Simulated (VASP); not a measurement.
# MoH4 in VASP: single point with PBE

Aim: the single point of MoH4 with PBE.

Program: VASP 6.6.1. These are calculated values, not measurements. Logs are shortened: lines on timing, memory, paths and dates and some standing lists are left out, and cuts for length are marked.

## 1. The cell of the first run

The cell holds a sheet with vacuum, 5 atoms: a = 3.105 Å, b = 3.105 Å, c = 24.841 Å, α = 90.00°, β = 90.00°, γ = 90.00°.

The cell was generated, and may not be a known phase.

## 2. Single point, PBE

The input, INCAR:

```
SYSTEM = MoH4
PREC     = Accurate       ! precision mode
ENCUT    = 400            ! plane-wave cutoff, eV
EDIFF    = 1E-6           ! SCF threshold, eV
ISMEAR   = 0              ! smearing method
SIGMA    = 0.1            ! smearing width, eV
LREAL    = .FALSE.        ! projectors in reciprocal space
LASPH    = .TRUE.         ! aspherical terms in the spheres
NELM     = 120            ! most SCF steps
ALGO     = Normal         ! electronic algorithm
ISIF     = 2              ! what is computed and relaxed
LWAVE    = .FALSE.        ! write WAVECAR
LCHARG   = .TRUE.         ! write CHGCAR
LDIPOL   = .TRUE.       
IDIPOL   = 3            
DIPOL    = 0.5 0.5 0.296
GGA      = PE             ! functional
LELF     = .TRUE.         ! ELF
LVHAR    = .TRUE.       
LVACPOTAV= .TRUE.       
NBANDS   = 17             ! bands
GGA_COMPAT= .FALSE.      
NELMDL   = -8
```

The input, KPOINTS:

```
regular mesh
0
G
  6 6 1
  0 0 0
```

The input, POSCAR:

```
MoH4
1.0
    3.1053744728      0.0000000000      0.0000000000
    0.0000000000      3.1053744728      0.0000000000
    0.0000000000      0.0000000000     24.8414926000
H Mo
4 1
Direct
    0.6833427294      0.0000000000      0.2882324208
    0.3166572706      0.0000000000      0.2882324208
    0.0000000000      0.6833427294      0.2882324208
    0.0000000000      0.3166572706      0.2882324208
    0.5000000000      0.5000000000      0.3251973015
```

Potentials or basis: VASP PAW PBE potentials, release 64 (H, Mo_sv).

Run with:

```
$ cat potpaw_PBE.64/H/POTCAR potpaw_PBE.64/Mo_sv/POTCAR > POTCAR
$ mpirun -np 1 vasp_std > vasp.out
```

OUTCAR:

```text
SYSTEM = MoH4
   PREC = Accurate
   ENCUT = 400
   EDIFF = 1E-6
   ISMEAR = 0
   LREAL = .FALSE.
   LASPH = .TRUE.
   NELM = 120
   ISIF = 2
   GGA = PE
   NELMDL = -8

 ion  position               nearest neighbor table
   1  0.683  0.000  0.288-   5 1.89   5 1.89
   2  0.317  0.000  0.288-   5 1.89   5 1.89
   3  0.000  0.683  0.288-   5 1.89   5 1.89
   4  0.000  0.317  0.288-   5 1.89   5 1.89
   5  0.500  0.500  0.325-   1 1.89   2 1.89   3 1.89   4 1.89   1 1.89   2 1.89   3 1.89   4 1.89

  LATTYP: Found a simple tetragonal cell.
 ALAT       =     3.1053744728
 C/A-ratio  =     7.9995159417

  Lattice vectors:

 A1 = (   3.1053744728,   0.0000000000,   0.0000000000)
 A2 = (   0.0000000000,   3.1053744728,   0.0000000000)
 A3 = (   0.0000000000,   0.0000000000,  24.8414926000)

Analysis of symmetry for initial positions (statically):
=====================================================================
 Subroutine PRICEL returns:
 Original cell was already a primitive cell.

 Routine SETGRP: Setting up the symmetry group for a
 simple tetragonal supercell.

 Subroutine GETGRP returns: Found  8 space group operations
 (whereof  8 operations were pure point group operations)
 out of a pool of 16 trial point group operations.

The static configuration has the point symmetry C_4v.

Analysis of symmetry for dynamics (positions and initial velocities):
=====================================================================
 Subroutine PRICEL returns:
 Original cell was already a primitive cell.

 Routine SETGRP: Setting up the symmetry group for a
 simple tetragonal supercell.

 Subroutine GETGRP returns: Found  8 space group operations
 (whereof  8 operations were pure point group operations)
 out of a pool of 16 trial point group operations.

The dynamic configuration has the point symmetry C_4v.

 Subroutine INISYM returns: Found  8 space group operations
 (whereof  8 operations are pure point group operations),
 and found     1 'primitive' translations

----------------------------------------------------------------------------------------

                                     Primitive cell

  volume of cell :     239.5552

  direct lattice vectors                    reciprocal lattice vectors
     3.105374473  0.000000000  0.000000000     0.322022355  0.000000000  0.000000000
     0.000000000  3.105374473  0.000000000     0.000000000  0.322022355  0.000000000
     0.000000000  0.000000000 24.841492600     0.000000000  0.000000000  0.040255230

  length of vectors
     3.105374473  3.105374473 24.841492600     0.322022355  0.322022355  0.040255230

  position of ions in fractional coordinates (direct lattice)
     0.683342729  0.000000000  0.288232421
     0.316657271  0.000000000  0.288232421
     0.000000000  0.683342729  0.288232421
     0.000000000  0.316657271  0.288232421
     0.500000000  0.500000000  0.325197301

  ion indices of the primitive-cell ions
   primitive index   ion index
                 1           1
                 2           2
                 3           3
                 4           4
                 5           5

----------------------------------------------------------------------------------------

 KPOINTS: regular mesh

Automatic generation of k-mesh.
 Grid dimensions read from file:
 generate k-points for:    6    6    1

 Generating k-lattice:

  Cartesian coordinates                     Fractional coordinates (reciprocal lattice)
     0.053670392  0.000000000  0.000000000     0.166666667  0.000000000  0.000000000
     0.000000000  0.053670392  0.000000000     0.000000000  0.166666667  0.000000000
     0.000000000  0.000000000  0.040255230     0.000000000  0.000000000  1.000000000

  Length of vectors
     0.053670392  0.053670392  0.040255230

  Shift w.r.t. Gamma in fractional coordinates (k-lattice)
     0.000000000  0.000000000  0.000000000

 Subroutine IBZKPT returns following result:
 ===========================================

 Found     10 irreducible k-points:

 Following reciprocal coordinates:
            Coordinates               Weight
  0.000000  0.000000  0.000000      1.000000
  0.166667  0.000000  0.000000      4.000000
  0.333333  0.000000  0.000000      4.000000
  0.500000  0.000000  0.000000      2.000000
  0.166667  0.166667  0.000000      4.000000
  0.333333  0.166667  0.000000      8.000000
  0.500000  0.166667  0.000000      4.000000
  0.333333  0.333333  0.000000      4.000000
  0.500000  0.333333  0.000000      4.000000
  0.500000  0.500000  0.000000      1.000000
   k-points           NKPTS =     10   k-points in BZ     NKDIM =     10   number of bands    NBANDS=     17
   number of dos      NEDOS =    301   number of ions     NIONS =      5
   total plane-waves  NPLWV =  64800
   dimension x,y,z NGX =    20 NGY =   20 NGZ =  162
   dimension x,y,z NGXF=    40 NGYF=   40 NGZF=  324
   ions per type =               4   1
   NGX,Y,Z   is equivalent  to a cutoff of  10.71, 10.71, 10.84 a.u.
   NGXF,Y,Z  is equivalent  to a cutoff of  21.41, 21.41, 21.68 a.u.
 SYSTEM =  MoH4
   PREC   = accura    normal or accurate (medium, high low for compatibility)
   ISTART =      0    job   : 0-new  1-cont  2-samecut
   ICHARG =      2    charge: 1-file 2-atom 10-const
   ISPIN  =      1    spin polarized calculation?
   LNONCOLLINEAR =      F non collinear calculations
   LSORBIT =      F    spin-orbit coupling
   LASPH  =      T    aspherical Exc in radial PAW
   ENCUT  =  400.0 eV  29.40 Ry    5.42 a.u.   5.06  5.06 40.51*2*pi/ulx,y,z
   NELM   =    120;   NELMIN=  2; NELMDL= -8     # of ELM steps
   EDIFF  = 0.1E-05   stopping-criterion for ELM
   LREAL  =      F    real-space projection
   EDIFFG = 0.1E-04   stopping-criterion for IOM
   NSW    =      0    number of steps for IOM
   IBRION =     -1    ionic relax: 0-MD 1-quasi-New 2-CG
   NFREE  =      0    steps in history (QN), initial steepest desc. (CG)
   ISIF   =      2    stress and relaxation
   ISYM   =      2    0-nonsym 1-usesym 2-fastsym
   POTIM  = 0.5000    time-step for ionic-motion
   TEBEG  =    0.0;   TEEND  =   0.0 temperature during run
   PSTRESS=    0.0 pullay stress
   NELECT =      18.0000    total number of electrons
   NUPDOWN=      -1.0000    fix difference up-down
   EMIN   =  10.00;   EMAX   =-10.00  energy-range for DOS
   EFERMI =   0.00;   METHOD = LEGACY
   ISMEAR =     0;   SIGMA  =   0.10  broadening in eV -4-tet -1-fermi 0-gaus
   EFERMI_NEDOS =   21; number of points for ismear=-14 and -15
   IALGO  =     38    algorithm
   IMIX   =      4    mixing-type and parameters
     AMIX     =   0.40;   BMIX     =  1.00
     AMIX_MAG =   1.60;   BMIX_MAG =  1.00
  volume/ion in A,a.u.               =      47.91       323.32
  Fermi-wavevector in a.u.,A,eV,Ry     =   0.690818  1.305457  6.493106  0.477230
  Thomas-Fermi vector in A             =   1.772294
   LORBIT       =      0    0 simple, 1 ext, 2 COOP (PROOUT), +10 PAW based schemes
   GGA     = PE    functional components
   LHFCALC =     F    Hartree Fock is set to
   AEXX    =    0.0000 exact exchange contribution
   IVDW    =     0    specifies the selected vdW correction
   LEPSILON=     F    determine dielectric tensor
   LRPA    =     F    only Hartree local field effects (RPA)
 non-spin polarized calculation
 Gauss-broadening in eV      SIGMA  =   0.10
  energy-cutoff  :      400.00
  volume of cell :      239.56
 maximum number of plane-waves:      4408
   NGX = 11   NGY = 11   NGZ = 81

 dipolmoment           0.000000      0.000000     -0.006484 electrons x Angstroem

 number of electron      17.9999995 magnetization

 dipolmoment           0.000000      0.000000      0.024221 electrons x Angstroem

 Free energy of the ion-electron system (eV)
  ---------------------------------------------------
  ext. energy  EPLUGINS =         0.00000000
  ---------------------------------------------------
  free energy    TOTEN  =       -19.78078345 eV

  energy without entropy =      -19.76074337  energy(sigma->0) =      -19.77076341

 E-fermi :  -2.8757     XC(G=0):  -2.1293

 val. band max:       -2.9551997086   @ k =   0.3333   0.1667   0.0000
 cond. band min:      -2.8480305232   @ k =   0.5000   0.3333   0.0000
 fundamental gap:      0.1071691855
 Fermi energy:        -2.8757045903

 k-point     1 :       0.0000    0.0000    0.0000
  band No.  band energies     occupation
      1     -63.6126      2.00000
      2     -37.7115      2.00000
      3     -37.6586      2.00000
      4     -37.6586      2.00000
      5     -15.0847      2.00000
      6      -8.7578      2.00000
[... 9 lines left out ...]
     16       2.0754      0.00000
     17       2.1824      0.00000

 k-point     2 :       0.1667    0.0000    0.0000
  band No.  band energies     occupation
      1     -63.6056      2.00000
      2     -37.7573      2.00000
      3     -37.6931      2.00000
      4     -37.6508      2.00000
      5     -14.7038      2.00000
      6      -9.0372      2.00000
[... 9 lines left out ...]
     16       2.2296      0.00000
     17       3.0295      0.00000

 k-point     3 :       0.3333    0.0000    0.0000
  band No.  band energies     occupation
      1     -63.5916      2.00000
      2     -37.9340      2.00000
      3     -37.6727      2.00000
      4     -37.6354      2.00000
      5     -13.7137      2.00000
      6     -10.1500      2.00000
[... 112 lines left out ...]
 k-point     9 :       0.5000    0.3333    0.0000
  band No.  band energies     occupation
      1     -63.5640      2.00000
      2     -37.9873      2.00000
      3     -37.8916      2.00000
      4     -37.6261      2.00000
      5     -11.6881      2.00000
      6     -10.4290      2.00000
[... 9 lines left out ...]
     16       5.7087      0.00000
     17       6.1945      0.00000

 k-point    10 :       0.5000    0.5000    0.0000
  band No.  band energies     occupation
      1     -63.5571      2.00000
      2     -37.9759      2.00000
      3     -37.9759      2.00000
      4     -37.6158      2.00000
      5     -10.2981      2.00000
      6     -10.2981      2.00000
[... 9 lines left out ...]
     16       6.1315      0.00000
     17       6.5168      0.00000

------------------------ aborting loop because EDIFF is reached ----------------------------------------

  FORCE on cell =-STRESS in cart. coord.  units (eV):
  Direction    XX          YY          ZZ          XY          YZ          ZX
  --------------------------------------------------------------------------------------
  -------------------------------------------------------------------------------------
  Total        0.2455905      0.2455905     -0.3868460      0.0000000      0.0000000      0.0000000
  in kB        1.6425418      1.6425418     -2.5872778      0.0000000      0.0000000      0.0000000
  external PRESSURE =       0.2326019 kB  Pullay stress =       0.0000000 kB

 VOLUME and BASIS-vectors are now :
 -----------------------------------------------------------------------------
  energy-cutoff  :      400.00
  volume of cell :      239.56
      direct lattice vectors                 reciprocal lattice vectors
     3.105374473  0.000000000  0.000000000     0.322022355  0.000000000  0.000000000
     0.000000000  3.105374473  0.000000000     0.000000000  0.322022355  0.000000000
     0.000000000  0.000000000 24.841492600     0.000000000  0.000000000  0.040255230

 POSITION                                       TOTAL-FORCE (eV/Angst)
 -----------------------------------------------------------------------------------
      2.12204      0.00000      7.16012        -0.032921      0.000000      0.020829
      0.98334      0.00000      7.16012         0.032921      0.000000      0.020829
      0.00000      2.12204      7.16012        -0.000000     -0.032921      0.020829
      0.00000      0.98334      7.16012        -0.000000      0.032921      0.020829
      1.55269      1.55269      8.07839        -0.000000     -0.000000     -0.083316
 -----------------------------------------------------------------------------------
    total drift:                                0.000000      0.000000      0.000262

  FREE ENERGIE OF THE ION-ELECTRON SYSTEM (eV)
  ---------------------------------------------------
  free  energy   TOTEN  =       -19.7807834472 eV

  energy  without entropy=      -19.7607433654  energy(sigma->0) =      -19.77076341

 vacuum level on the upper side and lower side of the slab         1.736         1.280
```

Run time: 57 s. Hardware: 1 thread of Intel Xeon 8481C, shared host; peak memory 0.25 GiB.

What came out:

```yaml
Free_energy: -19.7808 eV
Largest_force: 0.083 eV/Å
Band_gap_on_the_k_mesh: zero (bands 9 and 10 overlap by 1.69 eV)
```

Forces in eV/Å, atoms in the order of the input:
```
H   -0.033  0.000  0.021
H    0.033  0.000  0.021
H    0.000 -0.033  0.021
H    0.000  0.033  0.021
Mo   0.000  0.000 -0.083
```

The gap in the log of VASP goes by the Fermi energy; the results here count the filled bands.